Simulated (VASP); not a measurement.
Input of a VASP 6.6.1 run:

INCAR

```
PREC     = Accurate       # precision mode
ENCUT    = 600            # plane-wave cutoff, eV
EDIFF    = 1E-6           # SCF threshold, eV
ISMEAR   = 0              # smearing method
SIGMA    = 0.1            # smearing width, eV
LREAL    = F              # projectors in reciprocal space
LASPH    = T              # aspherical terms in the spheres
NELM     = 120            # most SCF steps
ALGO     = Normal         # electronic algorithm
ISIF     = 2              # what is computed and relaxed
LWAVE    = F              # write WAVECAR
LCHARG   = F              # write CHGCAR
GGA      = CA             # functional
NBANDS   = 15             # bands
GGA_COMPAT= F
```

The input KPOINTS:

```
regular mesh
0
Gamma
  16 16 16
```

Contents of POSCAR:

```
TaN
1.0
    0.0000000000      2.1738402916      2.1738402916
    2.1738402916      0.0000000000      2.1738402916
    2.1738402916      2.1738402916      0.0000000000
Ta N
1 1
Direct
    0.0000000000      0.0000000000      0.0000000000
    0.5000000000      0.5000000000      0.5000000000
```

Potentials or basis: VASP PAW LDA potentials, release 64 (Ta_pv, N).

The run is started by

```console
$ cat potpaw_LDA.64/Ta_pv/POTCAR potpaw_LDA.64/N/POTCAR > POTCAR
$ mpirun -np 1 vasp_std > vasp.out
```

Estimate the band gap on the k mesh.

zero (bands 8 and 9 overlap by 4.22 eV).

Estimate the pressure.

2.2 GPa.

Caveat: spin-orbit coupling is left out, which moves the levels of the heavy elements.

Cost: the LDA single point behind this (2 atoms in its input) took 2.1 min on one MPI rank of Intel Xeon 8481C. The host was shared with other jobs, which can slow a run.
